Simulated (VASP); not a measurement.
Set up this calculation in VASP 6.6.1, as the native input.

- Task: single point
- Functional: PBE
- Potentials or basis: VASP PAW PBE potentials, release 64 (C)
- Cutoff: 520 eV
- k mesh: 8 × 8 × 2
- Occupations: gaussian, width 0.03 eV
- Spin: no spin polarisation
- Dipole correction: no
- Further INCAR settings: ALGO = Normal; EDIFF = 1e-06; NBANDS = 46

The structure of C (an interface model) lies in POSCAR:

```
C
1.0
    2.5255209497      0.0000000000      0.0000000000
   -1.2627605250      2.1871653648      0.0000000000
    0.0000000000      0.0000000000     16.4966323605
C
16
Direct
    0.0000000000      0.0000000000      0.0000000000
    0.0000000000      0.0000000000      0.0937499962
    0.3333330000      0.6666670000      0.1250000152
    0.3333330000      0.6666670000      0.2187500114
    0.6666670000      0.3333330000      0.2500000304
    0.6666670000      0.3333330000      0.3437500266
    0.0000000000      0.0000000000      0.3750000456
    0.0000000000      0.0000000000      0.4687500418
    0.3333330000      0.6666670000      0.5000000608
    0.3333330000      0.6666670000      0.5937500570
    0.6666670000      0.3333330000      0.6250000760
    0.6666670000      0.3333330000      0.7187500722
    0.0000000000      0.0000000000      0.7500000912
    0.0000000000      0.0000000000      0.8437500874
    0.3333330000      0.6666670000      0.8750001064
    0.3333330000      0.6666670000      0.9687501026
```

One way to write it, as run:

INCAR

```
SYSTEM = C
ALGO = Normal ; EDIFF = 1E-6
ENCUT = 520 ; GGA = PE
GGA_COMPAT = .FALSE. ; ISIF = 2
ISMEAR = 0 ; LASPH = .TRUE.
LCHARG = .FALSE. ; LREAL = .FALSE.
LWAVE = .FALSE. ; NBANDS = 46
NELM = 120 ; PREC = Accurate
SIGMA = 0.03
```

KPOINTS

```
k-points
0
G
  8 8 2
  0 0 0
```

Potentials or basis: VASP PAW PBE potentials, release 64 (C).

Command:

```console
$ cat potpaw_PBE.64/C/POTCAR > POTCAR
$ mpirun -np 1 vasp_std > vasp.out
```

It gave:

| Item | Value |
| --- | --- |
| Pressure | 0.9 GPa |
| Largest force | 0.325 eV/Å |
| Band gap on the k mesh | 4.27 eV (least direct gap 5.29 eV) |

Wall time 94 s on 1 thread of Intel Xeon 8481C (shared host), peak memory 0.22 GiB.
